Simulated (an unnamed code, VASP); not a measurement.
## GaSn4S3 in VASP and in the unnamed code

```
Ga Sn S
1.0
     4.12000    0.00000    0.00000
     0.00000    4.12000    0.00000
     0.00000    0.00000   11.32000
Ga Sn S
1 4 3
Direct
  0.50000 0.50000 0.00000
  0.50000 0.50000 0.25000
  0.50000 0.50000 0.75000
  0.00000 0.00000 0.00000
  0.00000 0.00000 0.50000
  0.50000 0.50000 0.50000
  0.00000 0.00000 0.75000
  0.00000 0.00000 0.25000
```

Alike in both runs: task relaxation of cell and atoms; functional PBE; k mesh 4 × 4 × 2; occupations gaussian, width 0.2 eV; no spin polarisation.

```csv
,VASP,unnamed code
version,VASP 6.6.1,unnamed code
potentials or method,"VASP PAW PBE potentials, release 64 (Ga_d, Sn_d, S)","scalar-relativistic, plane waves, PAW"
plane-wave cutoff (eV),600,420
valence electrons in the cell,87,87
```

|  | VASP | unnamed code | unnamed code less VASP |
| --- | --- | --- | --- |
| gap on the k mesh at the Fermi level, each at its own relaxed structure (eV) | none | none | - |
| relaxed volume (Å³/atom) | 24.66 | 24.76 | +0.104 |
| relaxed length of the cell vector where the two differ most in proportion (Å) | 4.111 | 4.122 | +0.0107 |

A gap of «none» marks a metal or a gap that the smearing closes.

The k mesh is coarse, so the values compare programs but aren't converged.

Run times:

- unnamed code: 20 s of wall time on 1 thread of an Intel Xeon 6975P-C (Granite Rapids), started by `dft run input.yaml --threads 1 --pin off --max-ram 2560MiB --backend cpu --events-out ev --progress --plain --runs-dir out`.

Each run was timed once on a shared host, so it is rough. The unnamed code's time covers its whole relaxation, of 4 steps. The unnamed code was a development build.
